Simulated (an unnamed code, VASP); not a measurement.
# NaH: VASP beside the unnamed code

```
CELL_PARAMETERS angstrom
0.00000 2.46944 2.36155
2.46944 0.00000 2.36155
2.46944 2.46944 0.00000
ATOMIC_POSITIONS crystal
Na 0.00000 0.00000 0.00000
H 0.50000 0.50000 0.50000
```

Change from the starting cell: epitaxial_xy strain +3.0%.

Alike in both runs: task single point; functional r2SCAN; k mesh 10 × 10 × 10; no spin polarisation.

|  | VASP | unnamed code |
| --- | --- | --- |
| version | VASP 6.6.1 | unnamed code |
| potentials or method | VASP PAW PBE potentials, release 64 (Na_pv, H) | plane waves, PAW |
| plane-wave cutoff (eV) | 520 | 500 |
| occupations | gaussian, width 0.01 eV | fixed |
| valence electrons in the cell | 8 | 10 |

|  | VASP | unnamed code | unnamed code less VASP |
| --- | --- | --- | --- |
| gap on the k mesh at the Fermi level (eV) | 4.30 | 4.29 | -0.011 |
| pressure (GPa) | -1.0 | -0.9 | +0.11 |
| traceless stress, the component that is largest in VASP (GPa) | 0.99 | 0.95 | -0.037 |

VASP's potentials were made for PBE, not for r2SCAN. VASP's potentials hold 8 valence electrons a cell and the unnamed code's 10, so a difference there can come from the potentials and not from the codes.

Run times:

- unnamed code: 1.7 s of wall time on 4 threads of an Arm Neoverse V1, started by `dft run input.yaml --threads 4 --pin off --max-ram 4608MiB --backend cpu --events-out ev --progress --plain --runs-dir out`.

Each run was timed once on a shared host, so it is rough. A run may also have computed things that aren't shown. The unnamed code was a development build. These times show the scale of the cost.
